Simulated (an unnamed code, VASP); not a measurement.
Two plane-wave programs on RbZnBr3

Contents of INCAR:

```
SYSTEM = RbZnBr3
ALGO = Normal
EDIFF = 1E-6
ENCUT = 500
GGA = PE
GGA_COMPAT = .False.
ISIF = 2
ISMEAR = 0
LASPH = .True.
LCHARG = .True.
LELF = .True.
LREAL = .False.
LVHAR = .True.
LWAVE = .False.
NBANDS = 29
NELM = 120
PREC = Accurate
SIGMA = 0.05
```

KPOINTS

```
k-points
0
Gamma
  4 4 4
  0 0 0
```

POSCAR

```
RbZnBr3
1.0
    5.4000000000      0.0000000000      0.0000000000
    0.0000000000      5.4000000000      0.0000000000
    0.0000000000      0.0000000000      5.4000000000
Rb Zn Br
1 1 3
Direct
    0.0000000000      0.0000000000      0.0000000000
    0.5000000000      0.5000000000      0.5000000000
    0.5000000000      0.5000000000      0.0000000000
    0.5000000000      0.0000000000      0.5000000000
    0.0000000000      0.5000000000      0.5000000000
```

Input for the unnamed code:

```yaml
crystal:
  lattice:
    - [5.4, 0.0, 0.0]
    - [0.0, 5.4, 0.0]
    - [0.0, 0.0, 5.4]
  atoms:
    - { symbol: Rb, position: [0.0, 0.0, 0.0] }
    - { symbol: Zn, position: [0.5, 0.5, 0.5] }
    - { symbol: Br, position: [0.5, 0.5, 0.0] }
    - { symbol: Br, position: [0.5, 0.0, 0.5] }
    - { symbol: Br, position: [0.0, 0.5, 0.5] }
basis:
  ecutwfc: 420
kpoints:
  mp_grid: { grid: [4, 4, 4] }
hamiltonian:
  xc: pbe
scf:
  occupations: { method: gaussian, width: 0.05 }
output:
  forces: true
  stress: true
  eigenvalues: true
```

Alike in both runs: task single point; functional PBE; k mesh 4 × 4 × 4; occupations gaussian, width 0.05 eV; no spin polarisation.

|  | VASP | unnamed code |
| --- | --- | --- |
| version | VASP 6.6.1 | unnamed code |
| potentials or method | VASP PAW PBE potentials, release 64 (Rb_sv, Zn, Br) | scalar-relativistic, plane waves, PAW |
| plane-wave cutoff (eV) | 500 | 420 |
| valence electrons in the cell | 42 | 42 |

|  | VASP | unnamed code | unnamed code less VASP |
| --- | --- | --- | --- |
| gap on the k mesh at the Fermi level (eV) | none | none | - |
| pressure (GPa) | -1.0 | -1.1 | -0.05 |

A gap of «none» marks a metal or a gap that the smearing closes. With one functional, cell and mesh, what is left measures potentials, basis and numerics.

How long it took:

- unnamed code: 6 s of wall time on 1 thread of an Arm Neoverse N1, started by `dft run input.yaml --threads 1 --pin off --max-ram 1228MiB --backend cpu --events-out ev --progress --plain --runs-dir out`.

Each time is that of a single run on a host shared with other jobs, which can slow it. A run may also have computed things that aren't shown. The unnamed code was a development build.
